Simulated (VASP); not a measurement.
Write the native input for VASP 6.6.1 that does the following.

* Task: single point
* Functional: PBE
* Dispersion: D3(BJ)
* Potentials or basis: VASP PAW PBE potentials, release 64 (C, H)
* Cutoff: 520 eV
* k mesh: 1 × 1 × 1
* Occupations: fermi-dirac, width 0.05 eV
* Spin: no spin polarisation
* Dipole correction: no
* Further INCAR settings: LREAL = Auto; ALGO = Normal; EDIFF = 1e-06; NBANDS = 67

The structure of H13C7 lies in POSCAR:

```
H13C7
1.0
    8.2523720000      0.0000000000      0.0000000000
    0.0000000000      8.2523720000      0.0000000000
    0.0000000000      0.0000000000      8.2523720000
C H
14 26
Direct
    0.6087421408      0.2831164606      0.6451201791
    0.6304210609      0.3937785478      0.5522246069
    0.1711657945      0.5390149252      0.1343328443
    0.2216109493      0.4678723514      0.2703274493
    0.4843294022      0.6135724359      0.8970780210
    0.4017461530      0.6462132481      0.7623510388
    0.9484154204      0.9610023995      0.8454634844
    0.8020082322      0.9575555720      0.9140672915
    0.5230362142      0.9654686917      0.4213480854
    0.5358587935      0.9530311583      0.2613449463
    0.8316096724      0.3578303761      0.2197532838
    0.7886890124      0.3446414681      0.0647744327
    0.9764939771      0.8159303274      0.4337064176
    0.9502480096      0.8432981745      0.2771948892
    0.6491064324      0.4918961046      0.4696470120
    0.5888055449      0.1848901240      0.7272283142
    0.1839681233      0.6691204362      0.1145635112
    0.1073728924      0.4709480111      0.0398210726
    0.2795589343      0.5363739187      0.3677319279
    0.2036425945      0.3379264359      0.2921772168
    0.6076787362      0.6574172878      0.9147653687
    0.4333242608      0.5388572150      0.9931746891
    0.4546053238      0.7176090958      0.6648709759
    0.2799992133      0.5993670273      0.7413776380
    1.0449021538      0.8785384569      0.8827290891
    0.9780175000      1.0473893696      0.7500652270
    0.7728875836      0.8767186263      1.0140870479
    0.7068986438      1.0415577281      0.8786818921
    0.5306890592      1.0820844838      0.4817725433
    0.5080614690      0.8595086773      0.4982506831
    0.5538715078      1.0596706595      0.1856822870
    0.5307314870      0.8362526324      0.2000258060
    0.9044265992      0.4591429592      0.2619407658
    0.8051278887      0.2629038859      0.3085116415
    0.8199896176      0.4354689434     -0.0265386761
    0.7228329808      0.2399726461      0.0215049914
    1.0001873107      0.9149788700      0.5172295319
    0.9744974750      0.6939385006      0.4842602181
    0.9532075673      0.9646883610      0.2262212645
    0.9241274679      0.7447912072      0.1933581907
```

One way to write it, as run:

INCAR

```
SYSTEM = H13C7
PREC = Accurate
ENCUT = 520
EDIFF = 1E-6
ISMEAR = -1
SIGMA = 0.05
LREAL = Auto
LASPH = .True.
NELM = 80
ALGO = Normal
ISIF = 2
LWAVE = .False.
LCHARG = .False.
GGA = PE
IVDW = 12
NBANDS = 67
```

KPOINTS

```
Automatic mesh
0
Gamma
  1 1 1
  0 0 0
```

Potentials or basis: VASP PAW PBE potentials, release 64 (C, H).

Command:

```console
$ cat potpaw_PBE.64/C/POTCAR potpaw_PBE.64/H/POTCAR > POTCAR
$ mpirun -np 1 vasp_gam > vasp.out
```

Results of the run:

```yaml
Pressure: 0.5 GPa
Largest_force: 0.275 eV/Å
Band_gap_on_the_k_mesh: 4.60 eV
Dispersion_energy_per_atom: -0.038 eV
```

Caveat: the k points lie up to 0.76 Å⁻¹ apart.

Wall time 70 s on 1 thread of Intel(R) Xeon(R) Platinum 8488C (Sapphire Rapids), on a shared host, peak memory 0.57 GiB.
